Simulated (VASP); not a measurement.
# Be (P6_3/mmc) in VASP: single point with PBEsol

Aim: the single point of Be with PBEsol.

Everything below comes from runs of VASP 6.6.1. Logs are shortened: lines on timing, memory, paths and dates and some standing lists are left out, and cuts for length are marked.

**1. The cell of the first run**

Symmetry: P6_3/mmc, No. 194, hexagonal system. The conventional cell has a = 2.255 Å, b = 2.255 Å, c = 3.558 Å, α = 90.00°, β = 90.00°, γ = 120.00°. Be (site symmetry -6m2) has 12 Be at 2.20 to 2.26 Å within 2.9 Å.

**2. Single point, PBEsol**

INCAR reads:

```
ALGO = Normal ; EDIFF = 1E-6
ENCUT = 600 ; GGA = PS
GGA_COMPAT = F ; ISIF = 2
ISMEAR = 0 ; LASPH = T
LCHARG = T ; LELF = T
LREAL = F ; LVHAR = T
LWAVE = F ; NBANDS = 9
NELM = 120 ; PREC = Accurate
SIGMA = 0.1
```

KPOINTS reads:

```
k-points
0
Gamma
  21 21 12
```

POSCAR reads:

```
Be
1.0
    2.2550683339      0.0000000000      0.0000000000
   -1.1275341669      1.9529464644      0.0000000000
    0.0000000000      0.0000000000      3.5583499781
Be
2
Direct
    0.3333333333      0.6666666667      0.2500000000
    0.6666666667      0.3333333333      0.7500000000
```

Potentials or basis: VASP PAW PBE potentials, release 64 (Be).

Run with:

```sh
> cat potpaw_PBE.64/Be/POTCAR > POTCAR
> mpirun -np 1 vasp_std > vasp.out
```

OUTCAR:

```text
EDIFF = 1E-6
   ENCUT = 600
   GGA = PS
   ISIF = 2
   ISMEAR = 0
   LASPH = T
   LREAL = F
   NELM = 120
   PREC = Accurate

 ion  position               nearest neighbor table
   1  0.333  0.667  0.250-   2 2.20   2 2.20   2 2.20   2 2.20   2 2.20   2 2.20
   2  0.667  0.333  0.750-   1 2.20   1 2.20   1 2.20   1 2.20   1 2.20   1 2.20

  LATTYP: Found a hexagonal cell.
 ALAT       =     2.2550683339
 C/A-ratio  =     1.5779344353

  Lattice vectors:

 A1 = (   2.2550683339,   0.0000000000,   0.0000000000)
 A2 = (  -1.1275341669,   1.9529464644,   0.0000000000)
 A3 = (   0.0000000000,   0.0000000000,   3.5583499781)

Analysis of symmetry for initial positions (statically):
=====================================================================
 Subroutine PRICEL returns:
 Original cell was already a primitive cell.

 Routine SETGRP: Setting up the symmetry group for a
 hexagonal supercell.

 Subroutine GETGRP returns: Found 24 space group operations
 (whereof 12 operations were pure point group operations)
 out of a pool of 24 trial point group operations.

The static configuration has the point symmetry D_3d.
 The point group associated with its full space group is D_6h.

Analysis of symmetry for dynamics (positions and initial velocities):
=====================================================================
 Subroutine PRICEL returns:
 Original cell was already a primitive cell.

 Routine SETGRP: Setting up the symmetry group for a
 hexagonal supercell.

 Subroutine GETGRP returns: Found 24 space group operations
 (whereof 12 operations were pure point group operations)
 out of a pool of 24 trial point group operations.

The dynamic configuration has the point symmetry D_3d.
 The point group associated with its full space group is D_6h.

 Subroutine INISYM returns: Found 24 space group operations
 (whereof 12 operations are pure point group operations),
 and found     1 'primitive' translations

----------------------------------------------------------------------------------------

                                     Primitive cell

  volume of cell :      15.6711

  direct lattice vectors                    reciprocal lattice vectors
     2.255068334  0.000000000  0.000000000     0.443445542  0.256023403  0.000000000
    -1.127534167  1.952946464  0.000000000     0.000000000  0.512046806  0.000000000
     0.000000000  0.000000000  3.558349978     0.000000000  0.000000000  0.281029130

  length of vectors
     2.255068334  2.255068334  3.558349978     0.512046806  0.512046806  0.281029130

  position of ions in fractional coordinates (direct lattice)
     0.333333333  0.666666667  0.250000000
     0.666666667  0.333333333  0.750000000

  ion indices of the primitive-cell ions
   primitive index   ion index
                 1           1
                 2           2

----------------------------------------------------------------------------------------

 KPOINTS: k-points

Automatic generation of k-mesh.
 Grid dimensions read from file:
 generate k-points for:   21   21   12

 Generating k-lattice:

  Cartesian coordinates                     Fractional coordinates (reciprocal lattice)
     0.021116454  0.012191591  0.000000000     0.047619048  0.000000000  0.000000000
     0.000000000  0.024383181  0.000000000     0.000000000  0.047619048  0.000000000
     0.000000000  0.000000000  0.023419094     0.000000000  0.000000000  0.083333333

  Length of vectors
     0.024383181  0.024383181  0.023419094

  Shift w.r.t. Gamma in fractional coordinates (k-lattice)
     0.000000000  0.000000000  0.000000000

 Subroutine IBZKPT returns following result:
 ===========================================

 Found    336 irreducible k-points:

 Following reciprocal coordinates:
            Coordinates               Weight
  0.000000  0.000000  0.000000      1.000000
  0.047619 -0.000000  0.000000      6.000000
  0.095238 -0.000000  0.000000      6.000000
  0.142857 -0.000000  0.000000      6.000000
  0.190476 -0.000000  0.000000      6.000000
  0.238095 -0.000000  0.000000      6.000000
[... 16 lines left out ...]
  0.142857  0.095238  0.000000     12.000000
  0.190476  0.095238  0.000000     12.000000
 [... further k-points ...]
   k-points           NKPTS =    336   k-points in BZ     NKDIM =    336   number of bands    NBANDS=      9
   number of dos      NEDOS =    301   number of ions     NIONS =      2
   total plane-waves  NPLWV =   9072
   dimension x,y,z NGX =    18 NGY =   18 NGZ =   28
   dimension x,y,z NGXF=    36 NGYF=   36 NGZF=   56
   ions per type =               2
   NGX,Y,Z   is equivalent  to a cutoff of  13.27, 13.27, 13.08 a.u.
   NGXF,Y,Z  is equivalent  to a cutoff of  26.54, 26.54, 26.16 a.u.
 SYSTEM =  unknown system
   PREC   = accura    normal or accurate (medium, high low for compatibility)
   ISTART =      0    job   : 0-new  1-cont  2-samecut
   ICHARG =      2    charge: 1-file 2-atom 10-const
   ISPIN  =      1    spin polarized calculation?
   LNONCOLLINEAR =      F non collinear calculations
   LSORBIT =      F    spin-orbit coupling
   LASPH  =      T    aspherical Exc in radial PAW
   ENCUT  =  600.0 eV  44.10 Ry    6.64 a.u.   4.50  4.50  7.11*2*pi/ulx,y,z
   NELM   =    120;   NELMIN=  2; NELMDL= -5     # of ELM steps
   EDIFF  = 0.1E-05   stopping-criterion for ELM
   LREAL  =      F    real-space projection
   EDIFFG = 0.1E-04   stopping-criterion for IOM
   NSW    =      0    number of steps for IOM
   IBRION =     -1    ionic relax: 0-MD 1-quasi-New 2-CG
   NFREE  =      0    steps in history (QN), initial steepest desc. (CG)
   ISIF   =      2    stress and relaxation
   ISYM   =      2    0-nonsym 1-usesym 2-fastsym
   POTIM  = 0.5000    time-step for ionic-motion
   TEBEG  =    0.0;   TEEND  =   0.0 temperature during run
   PSTRESS=    0.0 pullay stress
   NELECT =       4.0000    total number of electrons
   NUPDOWN=      -1.0000    fix difference up-down
   EMIN   =  10.00;   EMAX   =-10.00  energy-range for DOS
   EFERMI =   0.00;   METHOD = LEGACY
   ISMEAR =     0;   SIGMA  =   0.10  broadening in eV -4-tet -1-fermi 0-gaus
   EFERMI_NEDOS =   21; number of points for ismear=-14 and -15
   IALGO  =     38    algorithm
   IMIX   =      4    mixing-type and parameters
     AMIX     =   0.40;   BMIX     =  1.00
     AMIX_MAG =   1.60;   BMIX_MAG =  1.00
  volume/ion in A,a.u.               =       7.84        52.88
  Fermi-wavevector in a.u.,A,eV,Ry     =   1.038473  1.962430 14.672882  1.078426
  Thomas-Fermi vector in A             =   2.172959
   LORBIT       =      0    0 simple, 1 ext, 2 COOP (PROOUT), +10 PAW based schemes
   GGA     = PS    functional components
   LHFCALC =     F    Hartree Fock is set to
   AEXX    =    0.0000 exact exchange contribution
   IVDW    =     0    specifies the selected vdW correction
   LEPSILON=     F    determine dielectric tensor
   LRPA    =     F    only Hartree local field effects (RPA)
 non-spin polarized calculation
 Gauss-broadening in eV      SIGMA  =   0.10
  energy-cutoff  :      600.00
  volume of cell :       15.67
 maximum number of plane-waves:       539
 NGX is ok and might be reduce to    18

 number of electron       4.0000000 magnetization

 Free energy of the ion-electron system (eV)
  ---------------------------------------------------
  ext. energy  EPLUGINS =         0.00000000
  ---------------------------------------------------
  free energy    TOTEN  =        -7.99304390 eV

  energy without entropy =       -7.99154336  energy(sigma->0) =       -7.99229363

 E-fermi :   7.1230     XC(G=0): -10.6376

 val. band max:        7.1208212242   @ k =   0.3333   0.0476   0.0000
 cond. band min:       7.1427730572   @ k =   0.3333   0.2857   0.0833
 fundamental gap:      0.0219518329
 Fermi energy:         7.1230462914

 k-point     1 :       0.0000    0.0000    0.0000
  band No.  band energies     occupation
      1      -4.3039      2.00000
      2       2.5774      2.00000
      3       8.2099      0.00000
      4      23.2385      0.00000
      5      23.2385      0.00000
      6      26.0907      0.00000
      7      26.0907      0.00000
      8      28.1269      0.00000
      9      34.3661      0.00000

 k-point     2 :       0.0476   -0.0000    0.0000
  band No.  band energies     occupation
      1      -4.2386      2.00000
      2       2.6636      2.00000
      3       8.2286      0.00000
      4      22.6798      0.00000
      5      22.8059      0.00000
      6      26.0997      0.00000
      7      26.3296      0.00000
      8      28.0088      0.00000
      9      33.1920      0.00000

 k-point     3 :       0.0952   -0.0000    0.0000
  band No.  band energies     occupation
      1      -4.0426      2.00000
      2       2.9220      2.00000
      3       8.2817      0.00000
      4      21.2598      0.00000
      5      21.8825      0.00000
      6      26.0762      0.00000
      7      26.6406      0.00000
      8      27.6076      0.00000
      9      31.3947      0.00000

 k-point     4 :       0.1429   -0.0000    0.0000
  band No.  band energies     occupation
      1      -3.7157      2.00000
      2       3.3519      2.00000
      3       8.3577      0.00000
      4      19.4176      0.00000
      5      20.8506      0.00000
      6      25.9262      0.00000
      7      26.6465      0.00000
      8      26.7930      0.00000
      9      29.4878      0.00000
[... 205 lines left out ...]
 k-point    22 :       0.0952    0.0952    0.0000
  band No.  band energies     occupation
      1      -3.5193      2.00000
      2       3.6096      2.00000
      3       8.4043      0.00000
      4      18.9684      0.00000
      5      19.6317      0.00000
      6      25.9340      0.00000
      7      26.2683      0.00000
      8      26.3502      0.00000
      9      30.3215      0.00000

 k-point    23 :       0.1429    0.0952    0.0000
  band No.  band energies     occupation
      1      -3.0607      2.00000
      2       4.2093      2.00000
      3       8.4794      0.00000
      4      17.1787      0.00000
      5      18.5924      0.00000
      6      25.1270      0.00000
      7      25.3564      0.00000
      8      25.7236      0.00000
      9      29.6643      0.00000

 k-point    24 :       0.1905    0.0952    0.0000
  band No.  band energies     occupation
      1      -2.4709      2.00000
      2       4.9772      2.00000
      3       8.4983      0.00000
      4      15.3787      0.00000
      5      17.6887      0.00000
      6      23.4835      0.00000
      7      24.2328      0.00000
      8      25.2355      0.00000
      9      29.0594      0.00000

 [... further k-points ...]

------------------------ aborting loop because EDIFF is reached ----------------------------------------

  FORCE on cell =-STRESS in cart. coord.  units (eV):
  Direction    XX          YY          ZZ          XY          YZ          ZX
  --------------------------------------------------------------------------------------
  -------------------------------------------------------------------------------------
  Total        0.0335074      0.0335074      0.0405853      0.0000000     -0.0000000      0.0000000
  in kB        3.4257304      3.4257304      4.1493507      0.0000000     -0.0000000      0.0000000
  external PRESSURE =       3.6669372 kB  Pullay stress =       0.0000000 kB

 VOLUME and BASIS-vectors are now :
 -----------------------------------------------------------------------------
  energy-cutoff  :      600.00
  volume of cell :       15.67
      direct lattice vectors                 reciprocal lattice vectors
     2.255068334  0.000000000  0.000000000     0.443445542  0.256023403  0.000000000
    -1.127534167  1.952946464  0.000000000     0.000000000  0.512046806  0.000000000
     0.000000000  0.000000000  3.558349978     0.000000000  0.000000000  0.281029130

 POSITION                                       TOTAL-FORCE (eV/Angst)
 -----------------------------------------------------------------------------------
     -0.00000      1.30196      0.88959         0.000000     -0.000000      0.000000
      1.12753      0.65098      2.66876        -0.000000      0.000000      0.000000
 -----------------------------------------------------------------------------------
    total drift:                                0.000000     -0.000000      0.000000

  FREE ENERGIE OF THE ION-ELECTRON SYSTEM (eV)
  ---------------------------------------------------
  free  energy   TOTEN  =        -7.9930439004 eV

  energy  without entropy=       -7.9915433633  energy(sigma->0) =       -7.99229363
```

Run time: 28 s. Hardware: 1 thread of Intel Xeon 8481C, shared host; peak memory 0.16 GiB.

What came out:

* Free energy: -7.9930 eV
* Pressure: 0.4 GPa
* Band gap on the k mesh: zero (bands 2 and 3 overlap by 2.09 eV)

Caveat: the PAW data sets were made with another functional, which shifts forces and pressure a little.

The gap in the log of VASP goes by the Fermi energy; the results here count the filled bands.